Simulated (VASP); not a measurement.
A run of VASP 6.6.1 is set up as follows.

The input INCAR:

```
  PREC = Accurate
  ENCUT = 500
  EDIFF = 1E-6
  ISMEAR = 0
  SIGMA = 0.01
  LREAL = F
  LASPH = T
  NELM = 120
  ALGO = Normal
  ISIF = 2
  LWAVE = F
  LCHARG = T
  GGA = PE
  LELF = T
  LVHAR = T
  NBANDS = 16
  GGA_COMPAT = F
```

File KPOINTS:

```
regular mesh
0
Gamma
  3 3 3
```

File POSCAR:

```
CdSe
1.0
    0.0000000000      3.0702710000      3.0702710000
    3.0702710000      0.0000000000      3.0702710000
    3.0702710000      3.0702710000      0.0000000000
Cd Se
1 1
Direct
    0.0000000000      0.0000000000      0.0000000000
    0.7500000000      0.7500000000      0.7500000000
```

Potentials or basis: VASP PAW PBE potentials, release 64 (Cd, Se).

Launch:

```console
$ cat potpaw_PBE.64/Cd/POTCAR potpaw_PBE.64/Se/POTCAR > POTCAR
$ mpirun -np 1 vasp_std > vasp.out
```

**Question.** What does it give for the band gap on the k mesh?

**Answer.** 0.50 eV, direct.

**Question.** What does it give for the pressure?

**Answer.** 2.3 GPa.

Caveat: the k points lie up to 0.59 Å⁻¹ apart. Expect the measured gap to be larger: semilocal functionals such as PBE lack the derivative discontinuity.

Timing: the PBE single point behind this (2 atoms in its input) took 3.5 s (wall time) on one MPI rank of Intel Xeon 6975P-C (Granite Rapids). The host was shared with other jobs.
